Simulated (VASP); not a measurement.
Set up this calculation in VASP 6.6.1, as the native input.

```
Task                   : single point
Functional             : PBE
Dispersion             : D3(BJ)
Potentials or basis    : VASP PAW PBE potentials, release 64 (Zn, S)
Cutoff                 : 500 eV
k mesh                 : 7 × 7 × 7
Occupations            : gaussian, width 0.01 eV
Spin                   : no spin polarisation
Dipole correction      : no
Further INCAR settings : ALGO = Normal; EDIFF = 1e-06; NBANDS = 16
```

The structure of ZnS lies in POSCAR:

```
ZnS
1.0
    0.0000000000      2.6876467875      2.6876467875
    2.6876467875      0.0000000000      2.6876467875
    2.6876467875      2.6876467875      0.0000000000
Zn S
1 1
Direct
    0.2500000000      0.2500000000      0.2500000000
    0.0000000000      0.0000000000      0.0000000000
```

These files were run (other wordings do the same):

INCAR

```
  PREC = Accurate
  ENCUT = 500
  EDIFF = 1E-6
  ISMEAR = 0
  SIGMA = 0.01
  LREAL = False
  LASPH = True
  NELM = 120
  ALGO = Normal
  ISIF = 2
  LWAVE = False
  LCHARG = True
  GGA = PE
  IVDW = 12
  LELF = True
  LVHAR = True
  NBANDS = 16
  GGA_COMPAT = False
```

KPOINTS

```
regular mesh
0
Gamma
  7 7 7
```

Potentials or basis: VASP PAW PBE potentials, release 64 (Zn, S).

Launch:

```sh
$ cat potpaw_PBE.64/Zn/POTCAR potpaw_PBE.64/S/POTCAR > POTCAR
$ mpirun -np 1 vasp_std > vasp.out
```

It gave:

```json
{
 "Pressure": "0.2 GPa",
 "Band gap on the k mesh": "2.18 eV",
 "Dispersion energy per atom": "-0.314 eV"
}
```

Wall time 10 s on 1 thread of Intel Xeon 8481C, on a shared host, peak memory 0.16 GiB.
